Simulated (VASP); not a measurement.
# Te2Mo in VASP: notebook, part 2 of 2

VASP 6.6.1. Earlier steps stand in the parts before.

## 5. Single point, PBE+D3(BJ)

This run uses another cell than the first one.

Input file INCAR:

```
SYSTEM = Te2Mo
ALGO = Normal
DIPOL = 0.5 0.5 0.500
EDIFF = 1E-6
ENCUT = 400
GGA = PE
GGA_COMPAT = .FALSE.
IDIPOL = 3
ISIF = 2
ISMEAR = 0
IVDW = 12
LASPH = .TRUE.
LCHARG = .FALSE.
LDIPOL = .TRUE.
LREAL = .FALSE.
LWAVE = .FALSE.
NBANDS = 35
NELM = 120
NELMDL = -8
PREC = Accurate
SIGMA = 0.1
```

Input file KPOINTS:

```
Automatic mesh
0
Gamma
  10 6 1
  0.5 0.5 0
```

Input file POSCAR:

```
Te2Mo
1.0
    3.3881552023      0.0000000000      0.0000000000
    0.0000000000      6.3344897834      0.0000000000
    0.0000000000      0.0000000000     34.2184459082
Te Mo
4 2
Direct
    0.2500000000      0.5003552001      0.4394676046
    0.7500000000      0.9910290153      0.4562515135
    0.2500000000      0.8552625907      0.5437484865
    0.7500000000      0.3459364059      0.5605323954
    0.7500000000      0.6056101595      0.4974875850
    0.2500000000      0.2406814465      0.5025124150
```

Potentials or basis: VASP PAW PBE potentials, release 64 (Te, Mo_sv).

Command:

```sh
cat potpaw_PBE.64/Te/POTCAR potpaw_PBE.64/Mo_sv/POTCAR > POTCAR
mpirun -np 1 vasp_std > vasp.out
```

OUTCAR:

```text
SYSTEM = Te2Mo
   EDIFF = 1E-6
   ENCUT = 400
   GGA = PE
   ISIF = 2
   ISMEAR = 0
   IVDW = 12
   LASPH = .TRUE.
   LREAL = .FALSE.
   NELM = 120
   NELMDL = -8
   PREC = Accurate
 IVDW          = 12

 ion  position               nearest neighbor table
   1  0.250  0.500  0.439-   5 2.69   5 2.69   6 2.71   2 3.59   2 3.59
   2  0.750  0.991  0.456-   6 2.81   6 2.81   5 2.82   3 3.55   3 3.55   1 3.59   1 3.59
   3  0.250  0.855  0.544-   5 2.81   5 2.81   6 2.82   2 3.55   2 3.55   4 3.59   4 3.59
   4  0.750  0.346  0.561-   6 2.69   6 2.69   5 2.71   3 3.59   3 3.59
   5  0.750  0.606  0.497-   1 2.69   1 2.69   4 2.71   3 2.81   3 2.81   2 2.82   6 2.87   6 2.87

   6  0.250  0.241  0.503-   4 2.69   4 2.69   1 2.71   2 2.81   2 2.81   3 2.82   5 2.87   5 2.87

  LATTYP: Found a simple orthorhombic cell.
 ALAT       =     3.3881552023
 B/A-ratio  =     1.8695984703
 C/A-ratio  =    10.0994328374

  Lattice vectors:

 A1 = (   3.3881552023,   0.0000000000,   0.0000000000)
 A2 = (   0.0000000000,   6.3344897834,   0.0000000000)
 A3 = (   0.0000000000,   0.0000000000,  34.2184459082)

Analysis of symmetry for initial positions (statically):
=====================================================================
 Subroutine PRICEL returns:
 Original cell was already a primitive cell.

 Routine SETGRP: Setting up the symmetry group for a
 simple orthorhombic supercell.

 Subroutine GETGRP returns: Found  4 space group operations
 (whereof  1 operations were pure point group operations)
 out of a pool of  8 trial point group operations.

The static configuration has the point symmetry C_1 .
 The point group associated with its full space group is C_2h.

Analysis of symmetry for dynamics (positions and initial velocities):
=====================================================================
 Subroutine PRICEL returns:
 Original cell was already a primitive cell.

 Routine SETGRP: Setting up the symmetry group for a
 simple orthorhombic supercell.
[... 130 lines left out ...]
   LHFCALC =     F    Hartree Fock is set to
   AEXX    =    0.0000 exact exchange contribution
   IVDW    =    12    specifies the selected vdW correction
   LEPSILON=     F    determine dielectric tensor
   LRPA    =     F    only Hartree local field effects (RPA)
 non-spin polarized calculation
 Gauss-broadening in eV      SIGMA  =   0.10
  energy-cutoff  :      400.00
  volume of cell :      734.40
 maximum number of plane-waves:     13412
 NGX is ok and might be reduce to    24

 number of electron      52.0000014 magnetization

 dipolmoment           0.000000      0.000000      0.000000 electrons x Angstroem

 Free energy of the ion-electron system (eV)
  ---------------------------------------------------
  ext. energy  EPLUGINS =         0.00000000
  ---------------------------------------------------
  free energy    TOTEN  =       -35.93556791 eV

  energy without entropy =      -35.92621660  energy(sigma->0) =      -35.93089226

 E-fermi :  -1.7877     XC(G=0):  -2.4863

 val. band max:       -1.8067472155   @ k =   0.1500   0.0833   0.0000
 cond. band min:      -1.7273969941   @ k =   0.0500   0.4167   0.0000
 fundamental gap:      0.0793502214
 Fermi energy:        -1.7877124715

 k-point     1 :       0.0500    0.0833    0.0000
  band No.  band energies     occupation
      1     -62.8938      2.00000
      2     -62.8308      2.00000
      3     -37.1602      2.00000
      4     -37.0674      2.00000
      5     -37.0493      2.00000
      6     -36.9201      2.00000
[... 559 lines left out ...]
     34       1.5632      0.00000
     35       2.7581      0.00000

------------------------ aborting loop because EDIFF is reached ----------------------------------------

 vacuum level on the upper side and lower side of the slab       (xc-potential included)        -0.113        -0.113

 Edisp (eV)   -2.39000

 E8    (eV) :    -1.1646

  FORCE on cell =-STRESS in cart. coord.  units (eV):
  Direction    XX          YY          ZZ          XY          YZ          ZX
  --------------------------------------------------------------------------------------
  -------------------------------------------------------------------------------------
  Total      -0.02883    -0.27158    -0.13048     0.00000    -0.02097     0.00000
  in kB      -0.06289    -0.59249    -0.28466     0.00000    -0.04576     0.00000
  external pressure =       -0.31 kB  Pullay stress =        0.00 kB

 VOLUME and BASIS-vectors are now :
 -----------------------------------------------------------------------------
  energy-cutoff  :      400.00
  volume of cell :      734.40
      direct lattice vectors                 reciprocal lattice vectors
     3.388155202  0.000000000  0.000000000     0.295145866  0.000000000  0.000000000
     0.000000000  6.334489783  0.000000000     0.000000000  0.157865911  0.000000000
     0.000000000  0.000000000 34.218445908     0.000000000  0.000000000  0.029224004

 POSITION                                       TOTAL-FORCE (eV/Angst)
 -----------------------------------------------------------------------------------
      0.84704      3.16949     15.03790        -0.000000     -0.000426     -0.010398
      2.54112      6.27766     15.61222        -0.000000      0.008355     -0.015753
      0.84704      5.41765     18.60623        -0.000000     -0.008355      0.015753
      2.54112      2.19133     19.18055         0.000000      0.000426      0.010398
      2.54112      3.83623     17.02325        -0.000000     -0.025122     -0.006860
      0.84704      1.52459     17.19519        -0.000000      0.025122      0.006860
 -----------------------------------------------------------------------------------
    total drift:                                0.000000      0.000002      0.000004

  FREE ENERGIE OF THE ION-ELECTRON SYSTEM (eV)
  ---------------------------------------------------
  free  energy   TOTEN  =       -38.3255636303 eV

  energy  without entropy=      -38.3162123124  energy(sigma->0) =      -38.32088797

 vacuum level on the upper side and lower side of the slab         2.535         2.535
```

It took 11 min on 1 thread of Oxide Virtual Turin-like, shared host; peak memory 0.58 GiB.

Results:

```
Free energy                : -38.3256 eV
Largest force              : 0.026 eV/Å
Band gap on the k mesh     : zero (bands 26 and 27 overlap by 0.14 eV)
Dispersion energy per atom : -0.398 eV
```

Forces in eV/Å, atoms in the order of the input:
```
Te   0.000  0.000 -0.010
Te   0.000  0.008 -0.016
Te   0.000 -0.008  0.016
Te   0.000  0.000  0.010
Mo   0.000 -0.025 -0.007
Mo   0.000  0.025  0.007
```

Caveat: spin-orbit coupling is left out, which moves the levels of the heavy elements.

## 6. Single point, PBE+D3(BJ)

This run uses another cell than the first one.

Input file INCAR:

```
SYSTEM = Te2Mo
PREC = Accurate
ENCUT = 400
EDIFF = 1E-6
ISMEAR = 0
SIGMA = 0.1
LREAL = .FALSE.
LASPH = .TRUE.
NELM = 120
ALGO = Normal
ISIF = 2
LWAVE = .FALSE.
LCHARG = .FALSE.
LDIPOL = .TRUE.
IDIPOL = 3
DIPOL = 0.5 0.5 0.500
GGA = PE
IVDW = 12
NBANDS = 35
GGA_COMPAT = .FALSE.
NELMDL = -8
```

Input file KPOINTS:

```
Automatic mesh
0
G
  10 6 1
  0 0 0
```

Input file POSCAR:

```
Te2Mo
1.0
    3.5236814104      0.0000000000      0.0000000000
    0.0000000000      6.5878693747      0.0000000000
    0.0000000000      0.0000000000     34.2184459082
Te Mo
4 2
Direct
    0.2500000000      0.5016067847      0.4408607437
    0.7500000000      0.9929177020      0.4581215772
    0.2500000000      0.8533739040      0.5418784228
    0.7500000000      0.3446848213      0.5591392563
    0.7500000000      0.6049850304      0.4973654833
    0.2500000000      0.2413065756      0.5026345167
```

Potentials or basis: VASP PAW PBE potentials, release 64 (Te, Mo_sv).

Command:

```sh
cat potpaw_PBE.64/Te/POTCAR potpaw_PBE.64/Mo_sv/POTCAR > POTCAR
mpirun -np 1 vasp_std > vasp.out
```

Run time: 21 min. Hardware: 1 thread of Oxide Virtual Turin-like, shared host; peak memory 0.73 GiB.

Results (log left out):

```yaml
Free_energy: -38.0880 eV
Largest_force: 0.040 eV/Å
Band_gap_on_the_k_mesh: zero (bands 26 and 27 overlap by 0.17 eV)
Dispersion_energy_per_atom: -0.372 eV
```

Forces on the atoms (eV/Å):
```
Te   0.000  0.001 -0.013
Te   0.000  0.013  0.002
Te   0.000 -0.013 -0.002
Te   0.000 -0.001  0.013
Mo   0.000  0.025  0.030
Mo   0.000 -0.025 -0.030
```

Levels at points of the mesh, in eV from the Fermi level:
| k point | band 24 | band 25 | band 26 | band 27 | band 28 | band 29 |
| --- | --- | --- | --- | --- | --- | --- |
| (0.00, 0.00, 0.00) | -0.59 | -0.25 | 0.15 | 0.48 | 0.85 | 1.62 |
| (0.50, 0.00, 0.00) | -1.51 | -1.29 | -1.29 | 1.13 | 1.13 | 1.38 |
| (0.00, 0.50, 0.00) | -0.75 | -0.68 | -0.62 | -0.02 | 1.02 | 1.57 |
| (0.50, 0.50, 0.00) | -1.82 | -0.78 | -0.78 | 1.04 | 1.04 | 1.89 |

Caveat: spin-orbit coupling is left out, which moves the levels of the heavy elements.

## 7. Summary

| cell | k mesh | cutoff (eV) | gap on the mesh (eV) | largest force (eV/Å) |
| --- | --- | --- | --- | --- |
| a = 3.469, b = 6.331, c = 34.218 Å, 6 atoms, atomic positions A | 6 × 4 × 1 | 520 | none | 0.47 |
| a = 3.253, b = 6.081, c = 34.218 Å, 6 atoms, atomic positions B | 10 × 6 × 1 | 520 | none | 0.01 |
| a = 3.320, b = 6.208, c = 34.218 Å, 6 atoms, atomic positions C | 10 × 6 × 1 | 520 | none | 0.01 |
| a = 3.388, b = 6.334, c = 34.218 Å, 6 atoms, atomic positions D | 10 × 6 × 1, shifted | 400 | none | 0.03 |
| a = 3.524, b = 6.588, c = 34.218 Å, 6 atoms, atomic positions E | 10 × 6 × 1 | 400 | none | 0.04 |

Alike in all rows: task single point; level PBE+D3(BJ); potentials or basis VASP PAW PBE potentials, release 64 (Te, Mo_sv); no spin polarisation; smearing gaussian 0.1 eV.

Caveats: spin-orbit coupling is left out, which moves the levels of the heavy elements.

Total energies depend on the potentials used, so only differences within one code and one set of settings carry meaning.

The gap in the log of VASP goes by the Fermi energy; the results here count the filled bands.